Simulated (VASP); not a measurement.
Here is a VASP 6.6.1 calculation.

The input INCAR:

```
  PREC = Accurate
  ENCUT = 500
  EDIFF = 1E-6
  ISMEAR = 0
  SIGMA = 0.2
  LREAL = F
  LASPH = T
  NELM = 120
  ALGO = Normal
  ISIF = 2
  LWAVE = F
  LCHARG = F
  GGA = PE
  NBANDS = 66
  GGA_COMPAT = F
```

The input KPOINTS:

```
Automatic mesh
0
Gamma
  3 3 3
```

The input POSCAR:

```
Mo3W
1.0
    5.0518828380      0.0000000000      0.0000000000
    0.0000000000      5.0518828380      0.0000000000
    0.0000000000      0.0000000000      5.0518828380
Mo W
6 2
Direct
    0.0000000000      0.5000000000      0.7500000000
    0.0000000000      0.5000000000      0.2500000000
    0.5000000000      0.2500000000      0.0000000000
    0.5000000000      0.7500000000      0.0000000000
    0.2500000000      0.0000000000      0.5000000000
    0.7500000000      0.0000000000      0.5000000000
    0.5000000000      0.5000000000      0.5000000000
    0.0000000000      0.0000000000      0.0000000000
```

Potentials or basis: VASP PAW PBE potentials, release 64 (Mo_sv, W_sv).

Command:

```console
$ cat potpaw_PBE.64/Mo_sv/POTCAR potpaw_PBE.64/W_sv/POTCAR > POTCAR
$ mpirun -np 1 vasp_std > vasp.out
```

Q: What does it give for the band gap on the k mesh?

A: Zero (bands 56 and 57 overlap by 0.29 eV).

Q: Estimate the pressure.

A: 0.1 GPa.

Caveat: the k points lie up to 0.41 Å⁻¹ apart; spin-orbit coupling is left out, which moves the levels of the heavy elements.

The PBE single point behind this (8 atoms in its input) took 58 s on one MPI rank of Intel Xeon 8481C. The host was shared with other jobs.
